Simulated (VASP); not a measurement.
# SnTe (Fm-3m) in VASP: notebook

Runs on SnTe. Level: PBE. Tasks: single point, relaxation of cell and atoms.

Everything below comes from runs of VASP 6.6.1. Logs are shortened: lines on timing, memory, paths and dates and some standing lists are left out, and cuts for length are marked.

### 1 The cell of the first run

The structure is cubic, space group Fm-3m (No. 225). The conventional cell has a = 6.410 Å, b = 6.410 Å, c = 6.410 Å, α = 90.00°, β = 90.00°, γ = 90.00°. Within 4.2 Å of Sn (site symmetry m-3m) lie 6 Te at 3.20 Å. Within 4.2 Å of Te (site symmetry m-3m) lie 6 Sn at 3.20 Å.

### 2 Single point, PBE

Input file INCAR:

```
SYSTEM = SnTe
ALGO = Normal
EDIFF = 1E-6
ENCUT = 500
GGA = PE
GGA_COMPAT = .False.
ISIF = 2
ISMEAR = 0
LASPH = .True.
LCHARG = .False.
LREAL = .False.
LWAVE = .False.
NBANDS = 17
NELM = 120
PREC = Accurate
SIGMA = 0.1
```

Input file KPOINTS:

```
k-points
0
Gamma
  12 12 12
  0 0 0
```

Input file POSCAR:

```
SnTe
1.0
    0.0000000000      3.2049117679      3.2049117679
    3.2049117679      0.0000000000      3.2049117679
    3.2049117679      3.2049117679      0.0000000000
Sn Te
1 1
Direct
    0.0000000000      0.0000000000      0.0000000000
    0.5000000000      0.5000000000      0.5000000000
```

Potentials or basis: VASP PAW PBE potentials, release 64 (Sn_d, Te).

Launch:

```console
$ cat potpaw_PBE.64/Sn_d/POTCAR potpaw_PBE.64/Te/POTCAR > POTCAR
$ mpirun -np 1 vasp_std > vasp.out
```

OUTCAR:

```text
SYSTEM = SnTe
   EDIFF = 1E-6
   ENCUT = 500
   GGA = PE
   ISIF = 2
   ISMEAR = 0
   LASPH = .True.
   LREAL = .False.
   NELM = 120
   PREC = Accurate

 ion  position               nearest neighbor table
   1  0.000  0.000  0.000-   2 3.20   2 3.20   2 3.20   2 3.20   2 3.20   2 3.20
   2  0.500  0.500  0.500-   1 3.20   1 3.20   1 3.20   1 3.20   1 3.20   1 3.20

  LATTYP: Found a face centered cubic cell.
 ALAT       =     6.4098235358

  Lattice vectors:

 A1 = (   0.0000000000,   3.2049117679,   3.2049117679)
 A2 = (   3.2049117679,   0.0000000000,   3.2049117679)
 A3 = (   3.2049117679,   3.2049117679,   0.0000000000)

Analysis of symmetry for initial positions (statically):
=====================================================================
 Subroutine PRICEL returns:
 Original cell was already a primitive cell.

 Routine SETGRP: Setting up the symmetry group for a
 face centered cubic supercell.

 Subroutine GETGRP returns: Found 48 space group operations
 (whereof 48 operations were pure point group operations)
 out of a pool of 48 trial point group operations.

The static configuration has the point symmetry O_h .

Analysis of symmetry for dynamics (positions and initial velocities):
=====================================================================
 Subroutine PRICEL returns:
 Original cell was already a primitive cell.

 Routine SETGRP: Setting up the symmetry group for a
 face centered cubic supercell.

 Subroutine GETGRP returns: Found 48 space group operations
 (whereof 48 operations were pure point group operations)
 out of a pool of 48 trial point group operations.

The dynamic configuration has the point symmetry O_h .

 Subroutine INISYM returns: Found 48 space group operations
 (whereof 48 operations are pure point group operations),
 and found     1 'primitive' translations

----------------------------------------------------------------------------------------

                                     Primitive cell

  volume of cell :      65.8382

  direct lattice vectors                    reciprocal lattice vectors
     0.000000000  3.204911768  3.204911768    -0.156010535  0.156010535  0.156010535
     3.204911768  0.000000000  3.204911768     0.156010535 -0.156010535  0.156010535
     3.204911768  3.204911768  0.000000000     0.156010535  0.156010535 -0.156010535

  length of vectors
     4.532429688  4.532429688  4.532429688     0.270218173  0.270218173  0.270218173

  position of ions in fractional coordinates (direct lattice)
     0.000000000  0.000000000  0.000000000
     0.500000000  0.500000000  0.500000000

  ion indices of the primitive-cell ions
   primitive index   ion index
                 1           1
                 2           2

----------------------------------------------------------------------------------------

 KPOINTS: k-points

Automatic generation of k-mesh.
 Grid dimensions read from file:
 generate k-points for:   12   12   12

 Generating k-lattice:

  Cartesian coordinates                     Fractional coordinates (reciprocal lattice)
    -0.013000878  0.013000878  0.013000878     0.083333333  0.000000000  0.000000000
     0.013000878 -0.013000878  0.013000878     0.000000000  0.083333333  0.000000000
     0.013000878  0.013000878 -0.013000878     0.000000000  0.000000000  0.083333333

  Length of vectors
     0.022518181  0.022518181  0.022518181

  Shift w.r.t. Gamma in fractional coordinates (k-lattice)
     0.000000000  0.000000000  0.000000000

 Subroutine IBZKPT returns following result:
 ===========================================

 Found     72 irreducible k-points:

 Following reciprocal coordinates:
            Coordinates               Weight
  0.000000  0.000000  0.000000      1.000000
  0.083333  0.000000  0.000000      8.000000
  0.166667  0.000000  0.000000      8.000000
  0.250000  0.000000  0.000000      8.000000
  0.333333  0.000000  0.000000      8.000000
  0.416667  0.000000  0.000000      8.000000
[... 16 lines left out ...]
  0.500000  0.166667  0.000000     24.000000
 -0.416667  0.166667  0.000000     24.000000
 [... further k-points ...]
   k-points           NKPTS =     72   k-points in BZ     NKDIM =     72   number of bands    NBANDS=     17
   number of dos      NEDOS =    301   number of ions     NIONS =      2
   total plane-waves  NPLWV =  46656
   dimension x,y,z NGX =    36 NGY =   36 NGZ =   36
   dimension x,y,z NGXF=    72 NGYF=   72 NGZF=   72
   ions per type =               1   1
   NGX,Y,Z   is equivalent  to a cutoff of  13.20, 13.20, 13.20 a.u.
   NGXF,Y,Z  is equivalent  to a cutoff of  26.41, 26.41, 26.41 a.u.
 SYSTEM =  SnTe
   PREC   = accura    normal or accurate (medium, high low for compatibility)
   ISTART =      0    job   : 0-new  1-cont  2-samecut
   ICHARG =      2    charge: 1-file 2-atom 10-const
   ISPIN  =      1    spin polarized calculation?
   LNONCOLLINEAR =      F non collinear calculations
   LSORBIT =      F    spin-orbit coupling
   LASPH  =      T    aspherical Exc in radial PAW
   ENCUT  =  500.0 eV  36.75 Ry    6.06 a.u.   8.26  8.26  8.26*2*pi/ulx,y,z
   NELM   =    120;   NELMIN=  2; NELMDL= -5     # of ELM steps
   EDIFF  = 0.1E-05   stopping-criterion for ELM
   LREAL  =      F    real-space projection
   EDIFFG = 0.1E-04   stopping-criterion for IOM
   NSW    =      0    number of steps for IOM
   IBRION =     -1    ionic relax: 0-MD 1-quasi-New 2-CG
   NFREE  =      0    steps in history (QN), initial steepest desc. (CG)
   ISIF   =      2    stress and relaxation
   ISYM   =      2    0-nonsym 1-usesym 2-fastsym
   POTIM  = 0.5000    time-step for ionic-motion
   TEBEG  =    0.0;   TEEND  =   0.0 temperature during run
   PSTRESS=    0.0 pullay stress
   NELECT =      20.0000    total number of electrons
   NUPDOWN=      -1.0000    fix difference up-down
   EMIN   =  10.00;   EMAX   =-10.00  energy-range for DOS
   EFERMI =   0.00;   METHOD = LEGACY
   ISMEAR =     0;   SIGMA  =   0.10  broadening in eV -4-tet -1-fermi 0-gaus
   EFERMI_NEDOS =   21; number of points for ismear=-14 and -15
   IALGO  =     38    algorithm
   IMIX   =      4    mixing-type and parameters
     AMIX     =   0.40;   BMIX     =  1.00
     AMIX_MAG =   1.60;   BMIX_MAG =  1.00
  volume/ion in A,a.u.               =      32.92       222.15
  Fermi-wavevector in a.u.,A,eV,Ry     =   1.100505  2.079653 16.478174  1.211112
  Thomas-Fermi vector in A             =   2.236917
   LORBIT       =      0    0 simple, 1 ext, 2 COOP (PROOUT), +10 PAW based schemes
   GGA     = PE    functional components
   LHFCALC =     F    Hartree Fock is set to
   AEXX    =    0.0000 exact exchange contribution
   IVDW    =     0    specifies the selected vdW correction
   LEPSILON=     F    determine dielectric tensor
   LRPA    =     F    only Hartree local field effects (RPA)
 non-spin polarized calculation
 Gauss-broadening in eV      SIGMA  =   0.10
  energy-cutoff  :      500.00
  volume of cell :       65.84
 maximum number of plane-waves:      1700
 NGX is ok and might be reduce to    36

 number of electron      20.0000005 magnetization

 Free energy of the ion-electron system (eV)
  ---------------------------------------------------
  ext. energy  EPLUGINS =         0.00000000
  ---------------------------------------------------
  free energy    TOTEN  =        -7.56555110 eV

  energy without entropy =       -7.56530669  energy(sigma->0) =       -7.56542890

 E-fermi :   6.3525     XC(G=0):  -9.2660

 val. band max:        6.3266970024   @ k =   0.5000   0.0000   0.0000
 cond. band min:       6.3782825507   @ k =   0.5000   0.0000   0.0000
 fundamental gap:      0.0515855482
 Fermi energy:         6.3524884360

 k-point     1 :       0.0000    0.0000    0.0000
  band No.  band energies     occupation
      1     -15.5531      2.00000
      2     -15.5531      2.00000
      3     -15.5501      2.00000
      4     -15.5501      2.00000
      5     -15.5501      2.00000
      6      -6.1022      2.00000
[... 9 lines left out ...]
     16      11.1759      0.00000
     17      13.1558      0.00000

 k-point     2 :       0.0833    0.0000    0.0000
  band No.  band energies     occupation
      1     -15.5533      2.00000
      2     -15.5533      2.00000
      3     -15.5500      2.00000
      4     -15.5498      2.00000
      5     -15.5498      2.00000
      6      -6.0478      2.00000
[... 9 lines left out ...]
     16      11.3157      0.00000
     17      13.5904      0.00000

 k-point     3 :       0.1667    0.0000    0.0000
  band No.  band energies     occupation
      1     -15.5540      2.00000
      2     -15.5540      2.00000
      3     -15.5497      2.00000
      4     -15.5488      2.00000
      5     -15.5488      2.00000
      6      -5.8890      2.00000
[... 9 lines left out ...]
     16      11.7103      0.00000
     17      14.6250      0.00000

 k-point     4 :       0.2500    0.0000    0.0000
  band No.  band energies     occupation
      1     -15.5550      2.00000
      2     -15.5550      2.00000
      3     -15.5494      2.00000
      4     -15.5474      2.00000
      5     -15.5474      2.00000
      6      -5.6416      2.00000
[... 9 lines left out ...]
     16      12.3371      0.00000
     17      15.9568      0.00000
[... 343 lines left out ...]
      1     -15.5591      2.00000
      2     -15.5540      2.00000
      3     -15.5495      2.00000
      4     -15.5455      2.00000
      5     -15.5442      2.00000
      6      -5.1087      2.00000
[... 9 lines left out ...]
     16      14.9568      0.00000
     17      15.7327      0.00000

 k-point    23 :       0.5000    0.1667    0.0000
  band No.  band energies     occupation
      1     -15.5591      2.00000
      2     -15.5550      2.00000
      3     -15.5485      2.00000
      4     -15.5453      2.00000
      5     -15.5438      2.00000
      6      -4.8958      2.00000
[... 9 lines left out ...]
     16      15.2203      0.00000
     17      15.6584      0.00000

 k-point    24 :      -0.4167    0.1667    0.0000
  band No.  band energies     occupation
      1     -15.5584      2.00000
      2     -15.5558      2.00000
      3     -15.5479      2.00000
      4     -15.5452      2.00000
      5     -15.5443      2.00000
      6      -4.8594      2.00000
[... 9 lines left out ...]
     16      14.0977      0.00000
     17      16.4955      0.00000

 [... further k-points ...]

------------------------ aborting loop because EDIFF is reached ----------------------------------------

  FORCE on cell =-STRESS in cart. coord.  units (eV):
  Direction    XX          YY          ZZ          XY          YZ          ZX
  --------------------------------------------------------------------------------------
  -------------------------------------------------------------------------------------
  Total       -0.0276610     -0.0276610     -0.0276610      0.0000000     -0.0000000      0.0000000
  in kB       -0.6731314     -0.6731314     -0.6731314      0.0000000     -0.0000000      0.0000000
  external PRESSURE =      -0.6731314 kB  Pullay stress =       0.0000000 kB

 VOLUME and BASIS-vectors are now :
 -----------------------------------------------------------------------------
  energy-cutoff  :      500.00
  volume of cell :       65.84
      direct lattice vectors                 reciprocal lattice vectors
     0.000000000  3.204911768  3.204911768    -0.156010535  0.156010535  0.156010535
     3.204911768  0.000000000  3.204911768     0.156010535 -0.156010535  0.156010535
     3.204911768  3.204911768  0.000000000     0.156010535  0.156010535 -0.156010535

 POSITION                                       TOTAL-FORCE (eV/Angst)
 -----------------------------------------------------------------------------------
      0.00000      0.00000      0.00000         0.000000      0.000000      0.000000
      3.20491      3.20491      3.20491         0.000000      0.000000     -0.000000
 -----------------------------------------------------------------------------------
    total drift:                               -0.000000      0.000000      0.000000

  FREE ENERGIE OF THE ION-ELECTRON SYSTEM (eV)
  ---------------------------------------------------
  free  energy   TOTEN  =        -7.5655511029 eV

  energy  without entropy=       -7.5653066903  energy(sigma->0) =       -7.56542890
```

Run time: 1.8 min. Hardware: 1 thread of Intel Xeon 8481C, shared host; peak memory 0.25 GiB.

What came out:

| Quantity | Value |
| --- | --- |
| Free energy | -7.5656 eV |
| Pressure | -0.1 GPa |
| Band gap on the k mesh | 0.05 eV |

Caveat: semilocal functionals underestimate gaps, and a narrow one can read as zero; spin-orbit coupling is left out, which moves the levels of the heavy elements. A k mesh can miss the band edges.

(Part 1 of 2 ends here.)
